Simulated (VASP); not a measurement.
Runs of VASP 6.6.1 on TaN. The structure is that of space group P-6m2 (No. 187), or close to it. The cells are those of the table. 

| task | cell | cutoff (eV) | gap on the mesh (eV) | pressure (GPa) |
| --- | --- | --- | --- | --- |
| single point | a = 2.950, b = 2.950, c = 2.897 Å, angles 90.0, 90.0, 120.0°, 2 atoms | 520 | none | 0.7 |
| relaxation of cell and atoms | relaxed from a = 2.950, b = 2.950, c = 2.898 Å, angles 90.0, 90.0, 120.0°, 2 atoms | 600 | none | 0.0 |
| single point | a = 2.929, b = 2.929, c = 2.880 Å, angles 90.0, 90.0, 120.0°, 2 atoms | 520 | none | (a) |
| relaxation of shape and atoms at fixed volume | relaxed from a = 2.931, b = 2.931, c = 2.878 Å, angles 90.0, 90.0, 120.0°, 2 atoms | 600 | none | 7.7 |
| single point | a = 2.971, b = 2.971, c = 2.914 Å, angles 90.0, 90.0, 120.0°, 2 atoms | 520 | none | -5.8 |
| relaxation of shape and atoms at fixed volume | relaxed from a = 2.970, b = 2.970, c = 2.917 Å, angles 90.0, 90.0, 120.0°, 2 atoms | 600 | none | -5.9 |

Alike in all rows: level PBE; potentials or basis VASP PAW PBE potentials, release 64 (Ta_pv, N); no spin polarisation; k mesh 18 × 18 × 14; smearing fermi-dirac 0.15 eV.

**Question.** Fill in the values left out.

**Answer.** (a) 7.8.

Caveats: spin-orbit coupling is left out, which moves the levels of the heavy elements; the cell stands under pressure (at least some runs); the cell stands under tension (at least some runs).

A k mesh can miss the band edges, and the runs leave out spin-orbit coupling on Ta.

A gap of «none» marks levels without a gap at the run's occupations.

Wall times with 2 atoms in the input: PBE single point (3 runs), 3 to 3.2 min each; PBE cell relaxation (3 runs), 3 to 8.4 min each. They ran on one MPI rank of AMD EPYC 7R43 (Zen 3). Launch command: `mpirun -np 1 vasp_std > vasp.out`. Each time covers all that its run computed. The hosts were shared with other jobs.
